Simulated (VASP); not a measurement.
Input of a VASP 6.6.1 run:

The input INCAR:

```
SYSTEM = MnPt3
PREC     = Accurate       ! precision mode
ENCUT    = 500            ! plane-wave cutoff, eV
EDIFF    = 1E-6           ! SCF threshold, eV
ISMEAR   = 0              ! smearing method
SIGMA    = 0.05           ! smearing width, eV
LREAL    = .FALSE.        ! projectors in reciprocal space
LASPH    = .TRUE.         ! aspherical terms in the spheres
NELM     = 200            ! most SCF steps
ALGO     = Normal         ! electronic algorithm
ISIF     = 2              ! what is computed and relaxed
LWAVE    = .FALSE.        ! write WAVECAR
LCHARG   = .FALSE.        ! write CHGCAR
ISPIN    = 2              ! spin polarisation
MAGMOM   = 3.93 0 0 0     ! initial moments
LORBIT   = 11             ! projections on sites
LMAXMIX  = 4              ! l up to which the mixer works
GGA      = CA             ! functional
NBANDS   = 34             ! bands
GGA_COMPAT= .FALSE.
```

File KPOINTS:

```
Automatic mesh
0
G
  10 10 10
  0 0 0
```

POSCAR

```
MnPt3
1.0
    3.8677435966      0.0000000000      0.0000000000
    0.0000000000      3.8677435966      0.0000000000
    0.0000000000      0.0000000000      3.8677435966
Mn Pt
1 3
Direct
    0.0000000000      0.0000000000      0.0000000000
    0.0000000000      0.5000000000      0.5000000000
    0.5000000000      0.0000000000      0.5000000000
    0.5000000000      0.5000000000      0.0000000000
```

Potentials or basis: VASP PAW LDA potentials, release 64 (Mn_pv, Pt).

The run is started by

```console
$ cat potpaw_LDA.64/Mn_pv/POTCAR potpaw_LDA.64/Pt/POTCAR > POTCAR
$ mpirun -np 1 vasp_std > vasp.out
```

(1) Predict the net moment.

(2) Predict the site moments.

## Answers

(1) 4.13 μB per cell.

(2) Mn +3.56; Pt +0.14 μB.

Caveat: the cell stands under tension.

The LDA single point behind this (4 atoms in its input) needed 4.5 min (wall time) on one MPI rank of virtual AMD Turin. The host was shared with other jobs.
